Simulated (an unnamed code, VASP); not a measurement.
This is a calculation of CuAu3 for the unnamed code.

Contents of input.yaml:

```yaml
crystal:
  lattice:
    - [-2.029669599, 2.029669599, 4.1621607785]
    - [2.029669599, -2.029669599, 4.1621607785]
    - [2.029669599, 2.029669599, -4.1621607785]
  atoms:
    - { symbol: Au, position: [0.5, 0.5, 0.0] }
    - { symbol: Au, position: [0.25, 0.75, 0.5] }
    - { symbol: Au, position: [0.75, 0.25, 0.5] }
    - { symbol: Cu, position: [0.0, 0.0, 0.0] }
kpoints:
  mp_grid: { grid: [9, 9, 9] }
scf:
  occupations: { method: fermi_dirac, width: 0.05 }
hamiltonian:
  xc: pbesol
  pseudopotentials: { kind: all_electron, lapw: { basis_error: 0.001 } }
output:
  forces: true
  stress: true
  eigenvalues: true
```

Potentials or basis: all-electron LAPW, scalar-relativistic.

The run is started by

```console
$ dft run input.yaml --threads 2 --pin off --max-ram 8192MiB --backend cpu --events-out ev --progress --plain --runs-dir out
```

Problem. Set up the same calculation for VASP 6.6.1. Potentials there: VASP PAW PBE potentials, release 64 (Au, Cu).

Solution. As run (the cutoff follows the program's own potentials):

INCAR

```
SYSTEM = CuAu3
PREC = Accurate
ENCUT = 520
EDIFF = 1E-6
ISMEAR = -1
SIGMA = 0.05
LREAL = .False.
LASPH = .True.
NELM = 80
ALGO = Fast
ISIF = 2
LWAVE = .False.
LCHARG = .True.
GGA = PS
LELF = .True.
LVHAR = .True.
NBANDS = 30
```

File KPOINTS:

```
Automatic mesh
0
Gamma
  9 9 9
  0 0 0
```

The input POSCAR:

```
CuAu3
1.0
   -2.0296695990      2.0296695990      4.1621607785
    2.0296695990     -2.0296695990      4.1621607785
    2.0296695990      2.0296695990     -4.1621607785
Au Cu
3 1
Direct
    0.5000000000      0.5000000000      0.0000000000
    0.2500000000      0.7500000000      0.5000000000
    0.7500000000      0.2500000000      0.5000000000
    0.0000000000      0.0000000000      0.0000000000
```

Potentials or basis: VASP PAW PBE potentials, release 64 (Au, Cu).

The run is started by

```console
$ cat potpaw_PBE.64/Au/POTCAR potpaw_PBE.64/Cu/POTCAR > POTCAR
$ mpirun -np 1 vasp_std > vasp.out
```

Both were run:

|  | VASP | unnamed code | unnamed code less VASP |
| --- | --- | --- | --- |
| gap on the k mesh at the Fermi level (eV) | none | none | - |
| pressure (GPa) | -11.8 | -11.8 | +0.07 |
| traceless stress, the component that is largest in VASP (GPa) | -0.21 | -0.20 | +0.015 |

VASP's potentials were made for PBE, not for PBEsol. A gap of «none» marks a metal or a gap that the smearing closes. The unnamed code ran all-electron here, and VASP with PAW potentials.

Spin-orbit coupling is off throughout.

How long it took:

- unnamed code: 124 s of wall time on 2 threads of an Intel Xeon at 2.5 GHz (Skylake/Cascade Lake), started by `dft run input.yaml --threads 2 --pin off --max-ram 8192MiB --backend cpu --events-out ev --progress --plain --runs-dir out`.

Each run was timed once on a shared host, so it is rough. A run may also have computed things that aren't shown. The unnamed code was a development build.
